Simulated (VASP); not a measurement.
# BiTe (P6_3/mmc) in VASP: further runs

Runs on BiTe. Level: PBE. Tasks: relaxation of shape and atoms at fixed volume.

Program: VASP 6.6.1. These are calculated values, not measurements. Logs are shortened: lines on timing, memory, paths and dates and some standing lists are left out, and cuts for length are marked.

## (1) The cell of the first run

The structure is hexagonal, space group P6_3/mmc (No. 194). Conventional cell: a = 5.469 Å, b = 5.469 Å, c = 6.400 Å, α = 90.00°, β = 90.00°, γ = 120.00°. Bi (site symmetry -6m2) has 5 Te at 3.16 to 3.20 Å within 4.2 Å. Te (site symmetry -6m2) has 5 Bi at 3.16 to 3.20 Å within 4.2 Å.

## (2) Relaxation of shape and atoms at fixed volume, PBE (41.44 Å³/atom)

INCAR reads:

```
SYSTEM = BiTe
PREC = Accurate ; ENCUT = 600
EDIFF = 1E-7 ; ISMEAR = 0
SIGMA = 0.05 ; LREAL = .FALSE.
LASPH = .TRUE. ; NELM = 80
ALGO = Normal ; ISIF = 4
LWAVE = .FALSE. ; LCHARG = .FALSE.
GGA = PE ; IBRION = 2
NSW = 60 ; EDIFFG = -0.01
```

KPOINTS reads:

```
Automatic mesh
0
G
  8 8 4
  0 0 0
```

POSCAR reads:

```
BiTe
1.0
    5.4691217700      0.0000000000      0.0000000000
   -2.7345608850      4.7363983892      0.0000000000
    0.0000000000      0.0000000000      6.3997326114
Bi Te
2 2
Direct
    0.6666666667      0.3333333333      0.0626000000
    0.3333333333      0.6666666667      0.5626000000
    0.6666666667      0.3333333333      0.5626000000
    0.3333333333      0.6666666667      0.0626000000
```

Potentials or basis: VASP PAW PBE potentials, release 64 (Bi_d, Te).

Run with:

```
cat potpaw_PBE.64/Bi_d/POTCAR potpaw_PBE.64/Te/POTCAR > POTCAR
mpirun -np 1 vasp_std > vasp.out
```

OUTCAR:

```text
SYSTEM = BiTe
   PREC = Accurate
   ENCUT = 600
   EDIFF = 1E-7
   ISMEAR = 0
   LREAL = .FALSE.
   LASPH = .TRUE.
   NELM = 80
   ISIF = 4
   GGA = PE
   IBRION = 2
   NSW = 60
   EDIFFG = -0.01

 ion  position               nearest neighbor table
   1  0.667  0.333  0.063-   4 3.16   4 3.16   4 3.16   3 3.20   3 3.20
   2  0.333  0.667  0.563-   3 3.16   3 3.16   3 3.16   4 3.20   4 3.20
   3  0.667  0.333  0.563-   2 3.16   2 3.16   2 3.16   1 3.20   1 3.20
   4  0.333  0.667  0.063-   1 3.16   1 3.16   1 3.16   2 3.20   2 3.20

  LATTYP: Found a hexagonal cell.
 ALAT       =     5.4691217700
 C/A-ratio  =     1.1701572721

  Lattice vectors:

 A1 = (   5.4691217700,   0.0000000000,   0.0000000000)
 A2 = (  -2.7345608850,   4.7363983892,   0.0000000000)
 A3 = (   0.0000000000,   0.0000000000,   6.3997326114)

Analysis of symmetry for initial positions (statically):
=====================================================================
 Subroutine PRICEL returns:
 Original cell was already a primitive cell.

 Routine SETGRP: Setting up the symmetry group for a
 hexagonal supercell.

 Subroutine GETGRP returns: Found 24 space group operations
 (whereof  6 operations were pure point group operations)
 out of a pool of 24 trial point group operations.

The static configuration has the point symmetry C_3v.
 The point group associated with its full space group is D_6h.

Analysis of symmetry for dynamics (positions and initial velocities):
=====================================================================
 Subroutine PRICEL returns:
 Original cell was already a primitive cell.

 Routine SETGRP: Setting up the symmetry group for a
 hexagonal supercell.

 Subroutine GETGRP returns: Found 24 space group operations
 (whereof  6 operations were pure point group operations)
 out of a pool of 24 trial point group operations.

The dynamic configuration has the point symmetry C_3v.
 The point group associated with its full space group is D_6h.

 Subroutine INISYM returns: Found 24 space group operations
 (whereof  6 operations are pure point group operations),
 and found     1 'primitive' translations

----------------------------------------------------------------------------------------

                                     Primitive cell

  volume of cell :     165.7783

  direct lattice vectors                    reciprocal lattice vectors
     5.469121770  0.000000000  0.000000000     0.182844713  0.105565444  0.000000000
    -2.734560885  4.736398389  0.000000000     0.000000000  0.211130888  0.000000000
[... 101 lines left out ...]
   NUPDOWN=      -1.0000    fix difference up-down
   EMIN   =  10.00;   EMAX   =-10.00  energy-range for DOS
   EFERMI =   0.00;   METHOD = LEGACY
   ISMEAR =     0;   SIGMA  =   0.05  broadening in eV -4-tet -1-fermi 0-gaus
   EFERMI_NEDOS =   21; number of points for ismear=-14 and -15
   IALGO  =     38    algorithm
   IMIX   =      4    mixing-type and parameters
     AMIX     =   0.40;   BMIX     =  1.00
     AMIX_MAG =   1.60;   BMIX_MAG =  1.00
  volume/ion in A,a.u.               =      41.44       279.68
  Fermi-wavevector in a.u.,A,eV,Ry     =   1.035894  1.957556 14.600095  1.073077
  Thomas-Fermi vector in A             =   2.170259
   LORBIT       =      0    0 simple, 1 ext, 2 COOP (PROOUT), +10 PAW based schemes
   GGA     = PE    functional components
   LHFCALC =     F    Hartree Fock is set to
   AEXX    =    0.0000 exact exchange contribution
   IVDW    =     0    specifies the selected vdW correction
   LEPSILON=     F    determine dielectric tensor
   LRPA    =     F    only Hartree local field effects (RPA)
 conjugate gradient relaxation of ions
 non-spin polarized calculation
 Gauss-broadening in eV      SIGMA  =   0.05
  energy-cutoff  :      600.00
  volume of cell :      165.78
 maximum number of plane-waves:      5556
 NGX is ok and might be reduce to    48

--------------------------------------- Ionic step        1  -------------------------------------------

 number of electron      42.0000001 magnetization

 Free energy of the ion-electron system (eV)
  ---------------------------------------------------
  ext. energy  EPLUGINS =         0.00000000
  ---------------------------------------------------
  free energy    TOTEN  =       -13.73686098 eV

  energy without entropy =      -13.73249233  energy(sigma->0) =      -13.73467666

------------------------ aborting loop because EDIFF is reached ----------------------------------------

  FORCE on cell =-STRESS in cart. coord.  units (eV):
  Direction    XX          YY          ZZ          XY          YZ          ZX
  --------------------------------------------------------------------------------------
  -------------------------------------------------------------------------------------
  Total        0.6717616      0.6717616      0.8894828      0.0000000     -0.0000000     -0.0000000
  in kB        6.4922932      6.4922932      8.5964763      0.0000000     -0.0000000     -0.0000000
  external PRESSURE =       7.1936876 kB  Pullay stress =       0.0000000 kB
[... 63 lines left out ...]
--------------------------------------- Ionic step        3  -------------------------------------------

 number of electron      42.0000002 magnetization

 Free energy of the ion-electron system (eV)
  ---------------------------------------------------
  ext. energy  EPLUGINS =         0.00000000
  ---------------------------------------------------
  free energy    TOTEN  =       -13.73698211 eV

  energy without entropy =      -13.73258142  energy(sigma->0) =      -13.73478176

 E-fermi :   4.8621     XC(G=0):  -8.2768

 val. band max:        4.8066052885   @ k =   0.1250   0.0000   0.2500
 cond. band min:       4.8680527436   @ k =   0.3750   0.1250   0.0000
 fundamental gap:      0.0614474551
 Fermi energy:         4.8621046266

 k-point     1 :       0.0000    0.0000    0.0000
  band No.  band energies     occupation
      1     -18.4775      2.00000
      2     -18.4775      2.00000
      3     -18.4769      2.00000
      4     -18.4769      2.00000
      5     -18.4554      2.00000
      6     -18.4481      2.00000
[... 661 lines left out ...]
     24       5.5002      0.00000
     25       6.6834      0.00000

 [... further k-points ...]

------------------------ aborting loop because EDIFF is reached ----------------------------------------

  FORCE on cell =-STRESS in cart. coord.  units (eV):
  Direction    XX          YY          ZZ          XY          YZ          ZX
  --------------------------------------------------------------------------------------
  -------------------------------------------------------------------------------------
  Total        0.7303092      0.7303092      0.7275379      0.0000000      0.0000000      0.0000000
  in kB        7.0581312      7.0581312      7.0313470      0.0000000      0.0000000      0.0000000
  external PRESSURE =       7.0492032 kB  Pullay stress =       0.0000000 kB
[... 19 lines left out ...]
  FREE ENERGIE OF THE ION-ELECTRON SYSTEM (eV)
  ---------------------------------------------------
  free  energy   TOTEN  =       -13.7369821091 eV

  energy  without entropy=      -13.7325814174  energy(sigma->0) =      -13.73478176

 reached required accuracy - stopping structural energy minimisation
```

OSZICAR:

```text
N       E                     dE             d eps       ncg     rms          rms(c)
DAV:   1     0.413413350127E+03    0.41341E+03   -0.21618E+04  1516   0.180E+03
DAV:   2     0.294655750455E+02   -0.38395E+03   -0.37992E+03  1603   0.430E+02
[... 23 lines left out ...]
   2 F= -.13736944E+02 E0= -.13734730E+02  d E =-.829593E-04
       N       E                     dE             d eps       ncg     rms          rms(c)
DAV:   1    -0.137371974325E+02   -0.25357E-03   -0.78499E-03  1508   0.651E-01    0.613E-02
DAV:   2    -0.137370592871E+02    0.13815E-03   -0.26628E-04  1758   0.143E-01    0.380E-02
DAV:   3    -0.137369807291E+02    0.78558E-04   -0.22422E-04  1710   0.931E-02    0.471E-03
DAV:   4    -0.137369821263E+02   -0.13971E-05   -0.19726E-05  1641   0.400E-02    0.279E-03
DAV:   5    -0.137369821091E+02    0.17125E-07   -0.73372E-07  1887   0.614E-03
   3 F= -.13736982E+02 E0= -.13734782E+02  d E =-.121127E-03
```

CONTCAR:

```text
BiTe
   1.00000000000000
     5.4660658441775922    0.0000000000000000   -0.0000000000000000
    -2.7330329220887961    4.7337518798056113    0.0000000000000000
     0.0000000000000000   -0.0000000000000000    6.4068904377490226
  Bi              Te
     2     2
Direct
     0.6666666667000030    0.3333333332999970    0.0626000000000033
     0.3333333332999970    0.6666666667000030    0.5626000000000033
     0.6666666667000030    0.3333333332999970    0.5626000000000033
     0.3333333332999970    0.6666666667000030    0.0626000000000033

  0.00000000E+00  0.00000000E+00  0.00000000E+00
  0.00000000E+00  0.00000000E+00  0.00000000E+00
  0.00000000E+00  0.00000000E+00  0.00000000E+00
  0.00000000E+00  0.00000000E+00  0.00000000E+00
```

Run time: 6.2 min. Hardware: 1 thread of Intel Xeon 8259CL, shared host; peak memory 0.45 GiB.

Results:

| Property | Result |
| --- | --- |
| Free energy | -13.7370 eV |
| Energy gained by relaxing | 0.0 meV/atom |
| Ionic steps | 3 |
| Pressure after relaxing | 0.7 GPa |
| Band gap on the k mesh | zero (bands 21 and 22 overlap by 1.10 eV) |

The path:
```tsv
step	energy change (eV)	largest force (eV/Å)	pressure (GPa)	volume (Å³)
1	0.0000	0.0000	0.72	165.78
2	-0.0001	0.0000	0.70	165.78
3	-0.0001	0.0000	0.70	165.78
```

Final structure:
```cif
data_structure
_symmetry_space_group_name_H-M 'P 1'
_symmetry_Int_Tables_number 1
_cell_length_a 5.4661
_cell_length_b 5.4661
_cell_length_c 6.4069
_cell_angle_alpha 90.000
_cell_angle_beta 90.000
_cell_angle_gamma 120.000
_cell_volume 165.78
loop_
_atom_site_label
_atom_site_type_symbol
_atom_site_fract_x
_atom_site_fract_y
_atom_site_fract_z
_atom_site_occupancy
Bi1 Bi 0.66667 0.33333 0.06260 1
Bi2 Bi 0.33333 0.66667 0.56260 1
Te1 Te 0.66667 0.33333 0.56260 1
Te2 Te 0.33333 0.66667 0.06260 1
```

Caveat: spin-orbit coupling is left out, which moves the levels of the heavy elements.

(Continued in part 2 of 2.)

The gap in the log of VASP goes by the Fermi energy; the results here count the filled bands.